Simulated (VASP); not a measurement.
# Cu5Ni (P-3m1) in VASP: relaxation of cell and atoms with PBE

Aim: the relaxation of cell and atoms of Cu5Ni with PBE.

Everything below comes from runs of VASP 6.6.1. Logs are shortened: lines on timing, memory, paths and dates and some standing lists are left out, and cuts for length are marked.

## 1. The cell of the first run

It takes space group P-3m1 (No. 164, trigonal). Conventional cell: a = 2.565 Å, b = 2.565 Å, c = 12.351 Å, α = 90.00°, β = 90.00°, γ = 120.00°. Cu (site symmetry 3m) has 3 Ni at 2.51 Å and 9 Cu at 2.56 Å within 3.3 Å. Cu (site symmetry 3m) has 12 Cu at 2.54 to 2.56 Å within 3.4 Å. Within 3.4 Å of Cu (site symmetry -3m) lie 12 Cu at 2.54 to 2.56 Å. Within 3.3 Å of Ni (site symmetry -3m) lie 6 Cu at 2.51 Å and 6 Ni at 2.56 Å.

## 2. Relaxation of cell and atoms, PBE

INCAR reads:

```
SYSTEM = Cu5Ni
PREC     = Accurate       ! precision mode
ENCUT    = 600            ! plane-wave cutoff, eV
EDIFF    = 1E-7           ! SCF threshold, eV
ISMEAR   = 0              ! smearing method
SIGMA    = 0.1            ! smearing width, eV
LREAL    = .False.        ! projectors in reciprocal space
LASPH    = .True.         ! aspherical terms in the spheres
NELM     = 120            ! most SCF steps
ALGO     = Normal         ! electronic algorithm
ISIF     = 3              ! what is computed and relaxed
LWAVE    = .False.        ! write WAVECAR
LCHARG   = .False.        ! write CHGCAR
GGA      = PE             ! functional
IBRION   = 2              ! ionic algorithm
NSW      = 100            ! ionic steps
EDIFFG   = -0.01          ! ionic threshold
GGA_COMPAT= .False.      
NELMIN   = 4
```

KPOINTS reads:

```
Automatic mesh
0
Gamma
  18 18 4
  0 0 0
```

POSCAR reads:

```
Cu5Ni
1.0
    2.5649962915      0.0000000000      0.0000000000
   -1.2824981458      2.2213519491      0.0000000000
    0.0000000000      0.0000000000     12.3508278521
Cu Ni
5 1
Direct
    0.3333333333      0.6666666667      0.8357057241
    0.6666666667      0.3333333333      0.6670743728
    0.0000000000      0.0000000000      0.5000000000
    0.3333333333      0.6666666667      0.3329256272
    0.6666666667      0.3333333333      0.1642942759
    0.0000000000      0.0000000000      0.0000000000
```

Potentials or basis: VASP PAW PBE potentials, release 64 (Cu, Ni).

Run with:

```console
$ cat potpaw_PBE.64/Cu/POTCAR potpaw_PBE.64/Ni/POTCAR > POTCAR
$ mpirun -np 1 vasp_std > vasp.out
```

OUTCAR:

```text
SYSTEM = Cu5Ni
   PREC = Accurate
   ENCUT = 600
   EDIFF = 1E-7
   ISMEAR = 0
   LREAL = .False.
   LASPH = .True.
   NELM = 120
   ISIF = 3
   GGA = PE
   IBRION = 2
   NSW = 100
   EDIFFG = -0.01
   NELMIN = 4

 ion  position               nearest neighbor table
   1  0.333  0.667  0.836-   6 2.51   6 2.51   6 2.51   2 2.56   2 2.56   2 2.56
   2  0.667  0.333  0.667-   3 2.54   3 2.54   3 2.54   1 2.56   1 2.56   1 2.56
   3  0.000  0.000  0.500-   2 2.54   4 2.54   2 2.54   4 2.54   2 2.54   4 2.54
   4  0.333  0.667  0.333-   3 2.54   3 2.54   3 2.54   5 2.56   5 2.56   5 2.56
   5  0.667  0.333  0.164-   6 2.51   6 2.51   6 2.51   4 2.56   4 2.56   4 2.56
   6  0.000  0.000  0.000-   1 2.51   5 2.51   5 2.51   1 2.51   5 2.51   1 2.51

  LATTYP: Found a hexagonal cell.
 ALAT       =     2.5649962915
 C/A-ratio  =     4.8151445260

  Lattice vectors:

 A1 = (   2.5649962915,   0.0000000000,   0.0000000000)
 A2 = (  -1.2824981458,   2.2213519491,   0.0000000000)
 A3 = (   0.0000000000,   0.0000000000,  12.3508278521)

Analysis of symmetry for initial positions (statically):
=====================================================================
 Subroutine PRICEL returns:
 Original cell was already a primitive cell.

 Routine SETGRP: Setting up the symmetry group for a
 hexagonal supercell.

 Subroutine GETGRP returns: Found 12 space group operations
 (whereof 12 operations were pure point group operations)
 out of a pool of 24 trial point group operations.

The static configuration has the point symmetry D_3d.

Analysis of symmetry for dynamics (positions and initial velocities):
=====================================================================
 Subroutine PRICEL returns:
 Original cell was already a primitive cell.

 Routine SETGRP: Setting up the symmetry group for a
 hexagonal supercell.

 Subroutine GETGRP returns: Found 12 space group operations
 (whereof 12 operations were pure point group operations)
 out of a pool of 24 trial point group operations.

The dynamic configuration has the point symmetry D_3d.

 Subroutine INISYM returns: Found 12 space group operations
 (whereof 12 operations are pure point group operations),
 and found     1 'primitive' translations

----------------------------------------------------------------------------------------

                                     Primitive cell

  volume of cell :      70.3720

  direct lattice vectors                    reciprocal lattice vectors
     2.564996291  0.000000000  0.000000000     0.389864111  0.225088150  0.000000000
    -1.282498146  2.221351949  0.000000000     0.000000000  0.450176299  0.000000000
     0.000000000  0.000000000 12.350827852     0.000000000  0.000000000  0.080966233

  length of vectors
     2.564996291  2.564996292 12.350827852     0.450176299  0.450176299  0.080966233

  position of ions in fractional coordinates (direct lattice)
     0.333333333  0.666666667  0.835705724
     0.666666667  0.333333333  0.667074373
     0.000000000  0.000000000  0.500000000
     0.333333333  0.666666667  0.332925627
     0.666666667  0.333333333  0.164294276
     0.000000000  0.000000000  0.000000000

  ion indices of the primitive-cell ions
   primitive index   ion index
                 1           1
                 2           2
                 3           3
                 4           4
                 5           5
                 6           6

----------------------------------------------------------------------------------------

 KPOINTS: Automatic mesh

Automatic generation of k-mesh.
 Grid dimensions read from file:
 generate k-points for:   18   18    4

 Generating k-lattice:

  Cartesian coordinates                     Fractional coordinates (reciprocal lattice)
     0.021659117  0.012504897  0.000000000     0.055555556  0.000000000  0.000000000
     0.000000000  0.025009794  0.000000000     0.000000000  0.055555556  0.000000000
     0.000000000  0.000000000  0.020241558     0.000000000  0.000000000  0.250000000

  Length of vectors
     0.025009794  0.025009794  0.020241558

  Shift w.r.t. Gamma in fractional coordinates (k-lattice)
     0.000000000  0.000000000  0.000000000

 Subroutine IBZKPT returns following result:
 ===========================================

 Found    138 irreducible k-points:

 Following reciprocal coordinates:
            Coordinates               Weight
  0.000000  0.000000  0.000000      1.000000
  0.055556 -0.000000  0.000000      6.000000
  0.111111 -0.000000  0.000000      6.000000
  0.166667 -0.000000  0.000000      6.000000
  0.222222 -0.000000  0.000000      6.000000
  0.277778 -0.000000  0.000000      6.000000
[... 16 lines left out ...]
  0.333333  0.111111  0.000000     12.000000
  0.388889  0.111111  0.000000     12.000000
 [... further k-points ...]
   k-points           NKPTS =    138   k-points in BZ     NKDIM =    138   number of bands    NBANDS=     39
   number of dos      NEDOS =    301   number of ions     NIONS =      6
   total plane-waves  NPLWV =  40000
   dimension x,y,z NGX =    20 NGY =   20 NGZ =  100
   dimension x,y,z NGXF=    40 NGYF=   40 NGZF=  200
   ions per type =               5   1
   NGX,Y,Z   is equivalent  to a cutoff of  12.96, 12.96, 13.46 a.u.
   NGXF,Y,Z  is equivalent  to a cutoff of  25.93, 25.93, 26.92 a.u.
 SYSTEM =  Cu5Ni
   PREC   = accura    normal or accurate (medium, high low for compatibility)
   ISTART =      0    job   : 0-new  1-cont  2-samecut
   ICHARG =      2    charge: 1-file 2-atom 10-const
   ISPIN  =      1    spin polarized calculation?
   LNONCOLLINEAR =      F non collinear calculations
   LSORBIT =      F    spin-orbit coupling
   LASPH  =      T    aspherical Exc in radial PAW
   ENCUT  =  600.0 eV  44.10 Ry    6.64 a.u.   5.12  5.12 24.67*2*pi/ulx,y,z
   NELM   =    120;   NELMIN=  4; NELMDL= -5     # of ELM steps
   EDIFF  = 0.1E-06   stopping-criterion for ELM
   LREAL  =      F    real-space projection
   EDIFFG = -.1E-01   stopping-criterion for IOM
   NSW    =    100    number of steps for IOM
   IBRION =      2    ionic relax: 0-MD 1-quasi-New 2-CG
   NFREE  =      1    steps in history (QN), initial steepest desc. (CG)
   ISIF   =      3    stress and relaxation
   ISYM   =      2    0-nonsym 1-usesym 2-fastsym
   POTIM  = 0.5000    time-step for ionic-motion
   TEBEG  =    0.0;   TEEND  =   0.0 temperature during run
   PSTRESS=    0.0 pullay stress
   NELECT =      65.0000    total number of electrons
   NUPDOWN=      -1.0000    fix difference up-down
   EMIN   =  10.00;   EMAX   =-10.00  energy-range for DOS
   EFERMI =   0.00;   METHOD = LEGACY
   ISMEAR =     0;   SIGMA  =   0.10  broadening in eV -4-tet -1-fermi 0-gaus
   EFERMI_NEDOS =   21; number of points for ismear=-14 and -15
   IALGO  =     38    algorithm
   IMIX   =      4    mixing-type and parameters
     AMIX     =   0.40;   BMIX     =  1.00
     AMIX_MAG =   1.60;   BMIX_MAG =  1.00
  volume/ion in A,a.u.               =      11.73        79.15
  Fermi-wavevector in a.u.,A,eV,Ry     =   1.594334  3.012854 34.584648  2.541900
  Thomas-Fermi vector in A             =   2.692424
   LORBIT       =      0    0 simple, 1 ext, 2 COOP (PROOUT), +10 PAW based schemes
   GGA     = PE    functional components
   LHFCALC =     F    Hartree Fock is set to
   AEXX    =    0.0000 exact exchange contribution
   IVDW    =     0    specifies the selected vdW correction
   LEPSILON=     F    determine dielectric tensor
   LRPA    =     F    only Hartree local field effects (RPA)
 conjugate gradient relaxation of ions
 non-spin polarized calculation
 Gauss-broadening in eV      SIGMA  =   0.10
  energy-cutoff  :      600.00
  volume of cell :       70.37
 maximum number of plane-waves:      2366
   NGX = 11   NGY = 11   NGZ = 49

--------------------------------------- Ionic step        1  -------------------------------------------

 number of electron      64.9999991 magnetization

 Free energy of the ion-electron system (eV)
  ---------------------------------------------------
  ext. energy  EPLUGINS =         0.00000000
  ---------------------------------------------------
  free energy    TOTEN  =       -24.09273657 eV

  energy without entropy =      -24.08060836  energy(sigma->0) =      -24.08667246

------------------------ aborting loop because EDIFF is reached ----------------------------------------

  FORCE on cell =-STRESS in cart. coord.  units (eV):
  Direction    XX          YY          ZZ          XY          YZ          ZX
  --------------------------------------------------------------------------------------
  -------------------------------------------------------------------------------------
  Total       -0.2118071     -0.2118071      1.0955786      0.0000000      0.0000000      0.0000000
  in kB       -4.8222632     -4.8222632     24.9433007      0.0000000      0.0000000      0.0000000
  external PRESSURE =       5.0995914 kB  Pullay stress =       0.0000000 kB
[... 101 lines left out ...]
  FREE ENERGIE OF THE ION-ELECTRON SYSTEM (eV)
  ---------------------------------------------------
  free  energy   TOTEN  =       -24.1001813862 eV

  energy  without entropy=      -24.0863844894  energy(sigma->0) =      -24.09328294

[... ionic steps 4 to 10 ...]

--------------------------------------- Ionic step       11  -------------------------------------------

 number of electron      64.9999968 magnetization

------------------------ aborting loop because EDIFF is reached ----------------------------------------
[... 75 lines left out ...]
--------------------------------------- Ionic step       13  -------------------------------------------

 number of electron      64.9999968 magnetization

 Free energy of the ion-electron system (eV)
  ---------------------------------------------------
  ext. energy  EPLUGINS =         0.00000000
  ---------------------------------------------------
  free energy    TOTEN  =       -24.10153323 eV

  energy without entropy =      -24.08748678  energy(sigma->0) =      -24.09451000

 E-fermi :   7.6465     XC(G=0): -12.7514

 val. band max:        7.6430762112   @ k =   0.2778   0.1111   0.5000
 cond. band min:       7.6592388544   @ k =   0.4444  -0.0000   0.2500
 fundamental gap:      0.0161626432
 Fermi energy:         7.6464640474

 k-point     1 :       0.0000    0.0000    0.0000
  band No.  band energies     occupation
      1      -1.5235      2.00000
      2      -0.6029      2.00000
      3      -0.3869      2.00000
      4       1.7869      2.00000
      5       1.9637      2.00000
      6       2.8310      2.00000
[... 997 lines left out ...]
     38      12.6782      0.00000
     39      14.8436      0.00000

 [... further k-points ...]

------------------------ aborting loop because EDIFF is reached ----------------------------------------

  FORCE on cell =-STRESS in cart. coord.  units (eV):
  Direction    XX          YY          ZZ          XY          YZ          ZX
  --------------------------------------------------------------------------------------
  -------------------------------------------------------------------------------------
  Total       -0.0422347     -0.0422347      0.0219890      0.0000000      0.0000000     -0.0000000
  in kB       -0.9582779     -0.9582779      0.4989168      0.0000000      0.0000000     -0.0000000
  external PRESSURE =      -0.4725463 kB  Pullay stress =       0.0000000 kB
[... 21 lines left out ...]
  FREE ENERGIE OF THE ION-ELECTRON SYSTEM (eV)
  ---------------------------------------------------
  free  energy   TOTEN  =       -24.1015332251 eV

  energy  without entropy=      -24.0874867753  energy(sigma->0) =      -24.09451000

 reached required accuracy - stopping structural energy minimisation
```

Run time: 34 min. Hardware: 1 thread of Intel Xeon 6975P-C (Granite Rapids), shared host; peak memory 0.49 GiB.

Results:

| Item | Value |
| --- | --- |
| Free energy | -24.1015 eV |
| Relaxed volume | 11.77 Å³/atom |
| Relaxed cell | a = 2.554 Å, b = 2.554 Å, c = 12.502 Å, α = 90.00°, β = 90.00°, γ = 120.00° |
| Space group after relaxing (to 0.1 Å) | P-3m1 (No. 164) |
| Energy gained by relaxing | 1.5 meV/atom |
| Ionic steps | 13 |
| Pressure after relaxing | 0.0 GPa |
| Largest force after relaxing | 0.007 eV/Å |
| Band gap on the k mesh | zero (an odd number of electrons rules out a gap without spin polarisation) |

Forces in eV/Å, atoms in the order of the input:
```
Cu   0.000  0.000  0.001
Cu   0.000  0.000  0.007
Cu   0.000  0.000  0.000
Cu   0.000  0.000 -0.007
Cu   0.000  0.000 -0.001
Ni   0.000  0.000  0.000
```

Step by step:
```
step  energy change (eV)  largest force (eV/Å)  pressure (GPa)  volume (Å³)
   1              0.0000                0.0734            0.51        70.37
   2             -0.0069                0.0443           -0.32        70.75
   3             -0.0074                0.0363           -0.68        70.92
   4             -0.0084                0.0271            0.28        70.46
   5             -0.0085                0.0296            0.07        70.58
   6             -0.0085                0.0300           -0.03        70.60
   7             -0.0085                0.0296           -0.01        70.59
   8             -0.0086                0.0214            0.02        70.58
   9             -0.0087                0.0150            0.05        70.56
  10             -0.0086                0.0148            0.15        70.53
  11             -0.0088                0.0121            0.11        70.55
  12             -0.0088                0.0034           -0.14        70.66
  13             -0.0088                0.0071           -0.05        70.61
```

Final structure:
```
Cu Ni
1.0
     2.55384    0.00000    0.00000
    -1.27692    2.21169    0.00000
     0.00000    0.00000   12.50172
Cu Ni
5 1
Direct
  0.33333 0.66667 0.83629
  0.66667 0.33333 0.66803
  0.00000 0.00000 0.50000
  0.33333 0.66667 0.33197
  0.66667 0.33333 0.16371
  0.00000 0.00000 0.00000
```

Spin polarisation is off, so any magnetic state and its effect on volume and gap are missing.
